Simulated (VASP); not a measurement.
# SbO5 (P-6m2) in VASP: relaxation of cell and atoms with PBE

Aim: the relaxation of cell and atoms of SbO5 with PBE.

Program: VASP 6.6.1. These are calculated values, not measurements. Logs are shortened: lines on timing, memory, paths and dates and some standing lists are left out, and cuts for length are marked.

### Step 1. The cell of the first run

It takes space group P-6m2 (No. 187, hexagonal). Conventional cell: a = 3.315 Å, b = 3.315 Å, c = 10.148 Å, α = 90.00°, β = 90.00°, γ = 120.00°. Within 3.0 Å of Sb (site symmetry -6m2) lie 6 O at 2.26 Å. O (site symmetry 3m) has 3 Sb at 2.26 Å and 1 O at 2.41 Å within 3.0 Å. O (site symmetry 3m) has 1 O at 1.29 Å within 1.7 Å. O (site symmetry -6m2) has 6 O at 2.02 Å within 2.7 Å.

The cell was generated, and may not be a known phase.

### Step 2. Relaxation of cell and atoms, PBE

INCAR

```
SYSTEM = SbO5
PREC     = Accurate       ! precision mode
ENCUT    = 700            ! plane-wave cutoff, eV
EDIFF    = 1E-7           ! SCF threshold, eV
ISMEAR   = 0              ! smearing method
SIGMA    = 0.1            ! smearing width, eV
LREAL    = .False.        ! projectors in reciprocal space
LASPH    = .True.         ! aspherical terms in the spheres
NELM     = 120            ! most SCF steps
ALGO     = Normal         ! electronic algorithm
ISIF     = 3              ! what is computed and relaxed
LWAVE    = .False.        ! write WAVECAR
LCHARG   = .False.        ! write CHGCAR
GGA      = PE             ! functional
IBRION   = 2              ! ionic algorithm
NSW      = 100            ! ionic steps
EDIFFG   = -0.01          ! ionic threshold
GGA_COMPAT= .False.      
NELMIN   = 4
```

KPOINTS

```
regular mesh
0
Gamma
  12 12 4
  0 0 0
```

POSCAR

```
SbO5
1.0
    3.3154850175      0.0000000000      0.0000000000
   -1.6577425087      2.8712942510      0.0000000000
    0.0000000000      0.0000000000     10.1479550693
Sb O
1 5
Direct
    0.0000000000      0.0000000000      0.0000000000
    0.6666666667      0.3333333333      0.8811203682
    0.0000000000      0.0000000000      0.5635515476
    0.6666666667      0.3333333333      0.5000000000
    0.0000000000      0.0000000000      0.4364484524
    0.6666666667      0.3333333333      0.1188796318
```

Potentials or basis: VASP PAW PBE potentials, release 64 (Sb_d_GW, O).

The run is started by

```
$ cat potpaw_PBE.64/Sb_d_GW/POTCAR potpaw_PBE.64/O/POTCAR > POTCAR
$ mpirun -np 1 vasp_std > vasp.out
```

OUTCAR:

```text
SYSTEM = SbO5
   PREC = Accurate
   ENCUT = 700
   EDIFF = 1E-7
   ISMEAR = 0
   LREAL = .False.
   LASPH = .True.
   NELM = 120
   ISIF = 3
   GGA = PE
   IBRION = 2
   NSW = 100
   EDIFFG = -0.01
   NELMIN = 4

 ion  position               nearest neighbor table
   1  0.000  0.000  0.000-   2 2.26   6 2.26   2 2.26   6 2.26   2 2.26   6 2.26
   2  0.667  0.333  0.881-   1 2.26   1 2.26   1 2.26
   3  0.000  0.000  0.564-   5 1.29
   4  0.667  0.333  0.500-
   5  0.000  0.000  0.436-   3 1.29
   6  0.667  0.333  0.119-   1 2.26   1 2.26   1 2.26

  LATTYP: Found a hexagonal cell.
 ALAT       =     3.3154850175
 C/A-ratio  =     3.0607754267

  Lattice vectors:

 A1 = (   3.3154850175,   0.0000000000,   0.0000000000)
 A2 = (  -1.6577425087,   2.8712942510,   0.0000000000)
 A3 = (   0.0000000000,   0.0000000000,  10.1479550693)

Analysis of symmetry for initial positions (statically):
=====================================================================
 Subroutine PRICEL returns:
 Original cell was already a primitive cell.

 Routine SETGRP: Setting up the symmetry group for a
 hexagonal supercell.

 Subroutine GETGRP returns: Found 12 space group operations
 (whereof 12 operations were pure point group operations)
 out of a pool of 24 trial point group operations.

The static configuration has the point symmetry D_3h.

Analysis of symmetry for dynamics (positions and initial velocities):
=====================================================================
 Subroutine PRICEL returns:
 Original cell was already a primitive cell.

 Routine SETGRP: Setting up the symmetry group for a
 hexagonal supercell.

 Subroutine GETGRP returns: Found 12 space group operations
 (whereof 12 operations were pure point group operations)
 out of a pool of 24 trial point group operations.

The dynamic configuration has the point symmetry D_3h.

 Subroutine INISYM returns: Found 12 space group operations
 (whereof 12 operations are pure point group operations),
 and found     1 'primitive' translations

----------------------------------------------------------------------------------------

                                     Primitive cell

  volume of cell :      96.6058

[... 114 lines left out ...]
   IMIX   =      4    mixing-type and parameters
     AMIX     =   0.40;   BMIX     =  1.00
     AMIX_MAG =   1.60;   BMIX_MAG =  1.00
  volume/ion in A,a.u.               =      16.10       108.65
  Fermi-wavevector in a.u.,A,eV,Ry     =   1.269048  2.398152 21.911934  1.610482
  Thomas-Fermi vector in A             =   2.402110
   LORBIT       =      0    0 simple, 1 ext, 2 COOP (PROOUT), +10 PAW based schemes
   GGA     = PE    functional components
   LHFCALC =     F    Hartree Fock is set to
   AEXX    =    0.0000 exact exchange contribution
   IVDW    =     0    specifies the selected vdW correction
   LEPSILON=     F    determine dielectric tensor
   LRPA    =     F    only Hartree local field effects (RPA)
 conjugate gradient relaxation of ions
 non-spin polarized calculation
 Gauss-broadening in eV      SIGMA  =   0.10
  energy-cutoff  :      700.00
  volume of cell :       96.61
 maximum number of plane-waves:      4137
 NGX is ok and might be reduce to    30

--------------------------------------- Ionic step        1  -------------------------------------------

 number of electron      45.0000015 magnetization

 Free energy of the ion-electron system (eV)
  ---------------------------------------------------
  ext. energy  EPLUGINS =         0.00000000
  ---------------------------------------------------
  free energy    TOTEN  =       -25.73525945 eV

  energy without entropy =      -25.69616306  energy(sigma->0) =      -25.71571126

------------------------ aborting loop because EDIFF is reached ----------------------------------------

  FORCE on cell =-STRESS in cart. coord.  units (eV):
  Direction    XX          YY          ZZ          XY          YZ          ZX
  --------------------------------------------------------------------------------------
  -------------------------------------------------------------------------------------
  Total       -0.1580920     -0.1580920      0.9996771     -0.0000000      0.0000000     -0.0000000
  in kB       -2.6219057     -2.6219057     16.5793320     -0.0000000      0.0000000     -0.0000000
  external PRESSURE =       3.7785069 kB  Pullay stress =       0.0000000 kB
[... 101 lines left out ...]
  FREE ENERGIE OF THE ION-ELECTRON SYSTEM (eV)
  ---------------------------------------------------
  free  energy   TOTEN  =       -25.7456060788 eV

  energy  without entropy=      -25.7100345528  energy(sigma->0) =      -25.72782032

[... ionic steps 4 to 8 ...]

--------------------------------------- Ionic step        9  -------------------------------------------

 number of electron      45.0000013 magnetization

------------------------ aborting loop because EDIFF is reached ----------------------------------------
[... 75 lines left out ...]
--------------------------------------- Ionic step       11  -------------------------------------------

 number of electron      45.0000013 magnetization

 Free energy of the ion-electron system (eV)
  ---------------------------------------------------
  ext. energy  EPLUGINS =         0.00000000
  ---------------------------------------------------
  free energy    TOTEN  =       -25.74862329 eV

  energy without entropy =      -25.71587966  energy(sigma->0) =      -25.73225148

 E-fermi :   0.4574     XC(G=0):  -8.6599

 val. band max:        0.4262991768   @ k =   0.2500  -0.0000   0.0000
 cond. band min:       0.4691115769   @ k =   0.1667   0.1667   0.0000
 fundamental gap:      0.0428124001
 Fermi energy:         0.4574128663

 k-point     1 :       0.0000    0.0000    0.0000
  band No.  band energies     occupation
      1     -29.4901      2.00000
      2     -29.4901      2.00000
      3     -29.4493      2.00000
      4     -29.3843      2.00000
      5     -29.3843      2.00000
      6     -24.3460      2.00000
[... 709 lines left out ...]
     26       2.8679      0.00000
     27       5.1632      0.00000

 [... further k-points ...]

------------------------ aborting loop because EDIFF is reached ----------------------------------------

  FORCE on cell =-STRESS in cart. coord.  units (eV):
  Direction    XX          YY          ZZ          XY          YZ          ZX
  --------------------------------------------------------------------------------------
  -------------------------------------------------------------------------------------
  Total       -0.0032007     -0.0032007     -0.0577407     -0.0000000      0.0000000      0.0000000
  in kB       -0.0535755     -0.0535755     -0.9664922     -0.0000000      0.0000000      0.0000000
  external PRESSURE =      -0.3578811 kB  Pullay stress =       0.0000000 kB
[... 21 lines left out ...]
  FREE ENERGIE OF THE ION-ELECTRON SYSTEM (eV)
  ---------------------------------------------------
  free  energy   TOTEN  =       -25.7486232937 eV

  energy  without entropy=      -25.7158796628  energy(sigma->0) =      -25.73225148

 reached required accuracy - stopping structural energy minimisation
```

OSZICAR:

```text
N       E                     dE             d eps       ncg     rms          rms(c)
DAV:   1     0.544094760856E+03    0.54409E+03   -0.23252E+04  4732   0.155E+04
[... 119 lines left out ...]
DAV:   3    -0.257486331108E+02    0.37897E-03   -0.56805E-04  4401   0.961E-02    0.275E-02
DAV:   4    -0.257486244322E+02    0.86786E-05   -0.24219E-05  4861   0.212E-01    0.158E-02
DAV:   5    -0.257486241572E+02    0.27499E-06   -0.94721E-06  4340   0.950E-02    0.141E-02
DAV:   6    -0.257486227238E+02    0.14334E-05   -0.25356E-06  4277   0.206E-02    0.295E-03
DAV:   7    -0.257486228279E+02   -0.10413E-06   -0.32519E-07  3584   0.102E-02    0.985E-04
DAV:   8    -0.257486232151E+02   -0.38726E-06   -0.25466E-08  1686   0.617E-03    0.334E-04
DAV:   9    -0.257486232937E+02   -0.78535E-07   -0.11932E-08  1653   0.227E-03
  11 F= -.25748623E+02 E0= -.25732251E+02  d E =-.303630E-04
```

CONTCAR:

```text
SbO5
   1.00000000000000
     3.2977793920807463   -0.0000000000003078   -0.0000000000000000
    -1.6488896959909065    2.8559607295975358    0.0000000000000000
     0.0000000000000000    0.0000000000000000   10.1629595770738508
  Sb              O
     1     5
Direct
     0.0000000000000000    0.0000000000000000    0.0000000000000000
     0.6666666667000030    0.3333333332999970    0.8811049279231136
     0.0000000000000000    0.0000000000000000    0.5650145338234561
     0.6666666667000030    0.3333333332999970    0.5000000000000000
     0.0000000000000000    0.0000000000000000    0.4349854661765437
     0.6666666667000030    0.3333333332999970    0.1188950720768864

  0.00000000E+00  0.00000000E+00  0.00000000E+00
  0.00000000E+00  0.00000000E+00  0.00000000E+00
  0.00000000E+00  0.00000000E+00  0.00000000E+00
  0.00000000E+00  0.00000000E+00  0.00000000E+00
  0.00000000E+00  0.00000000E+00  0.00000000E+00
  0.00000000E+00  0.00000000E+00  0.00000000E+00
```

Wall time 17 min (1 thread of Intel Xeon 6975P-C (Granite Rapids), shared host); peak memory 0.47 GiB.

Results:

```
Free energy                           : -25.7486 eV
Relaxed volume                        : 15.95 Å³/atom
Relaxed cell                          : a = 3.298 Å, b = 3.298 Å, c = 10.163 Å, α = 90.00°, β = 90.00°, γ = 120.00°
Space group after relaxing (to 0.1 Å) : P-6m2 (No. 187)
Energy gained by relaxing             : 2.2 meV/atom
Ionic steps                           : 11
Pressure after relaxing               : 0.0 GPa
Largest force after relaxing          : 0.009 eV/Å
Band gap on the k mesh                : zero (an odd number of electrons rules out a gap without spin polarisation)
```

Forces on the atoms (eV/Å):
```
Sb   0.000  0.000  0.000
O    0.000  0.000  0.001
O    0.000  0.000  0.009
O    0.000  0.000  0.000
O    0.000  0.000 -0.009
O    0.000  0.000 -0.001
```

The path:
| step | energy change (eV) | largest force (eV/Å) | pressure (GPa) | volume (Å³) |
| --- | --- | --- | --- | --- |
| 1 | 0.0000 | 0.7820 | 0.38 | 96.61 |
| 2 | 0.0378 | 1.5028 | -2.75 | 97.13 |
| 3 | -0.0103 | 0.0376 | -0.70 | 96.77 |
| 4 | -0.0103 | 0.0397 | -0.72 | 96.77 |
| 5 | -0.0132 | 0.0131 | -0.16 | 95.93 |
| 6 | -0.0133 | 0.0229 | 0.03 | 95.76 |
| 7 | -0.0133 | 0.0190 | -0.10 | 95.81 |
| 8 | -0.0133 | 0.0207 | -0.05 | 95.78 |
| 9 | -0.0133 | 0.0438 | 0.02 | 95.74 |
| 10 | -0.0133 | 0.0189 | -0.02 | 95.76 |
| 11 | -0.0134 | 0.0092 | -0.04 | 95.72 |

Final structure:
```
Sb O
1.0
     3.29778    0.00000    0.00000
    -1.64889    2.85596    0.00000
     0.00000    0.00000   10.16296
Sb O
1 5
Direct
  0.00000 0.00000 0.00000
  0.66667 0.33333 0.88111
  0.00000 0.00000 0.56501
  0.66667 0.33333 0.50000
  0.00000 0.00000 0.43499
  0.66667 0.33333 0.11890
```

Caveat: spin-orbit coupling is left out, which moves the levels of the heavy elements; an odd number of electrons without spin polarisation forces a metal; a magnetic or distorted state may lie lower.

The gap in the log of VASP goes by the Fermi energy; the results here count the filled bands.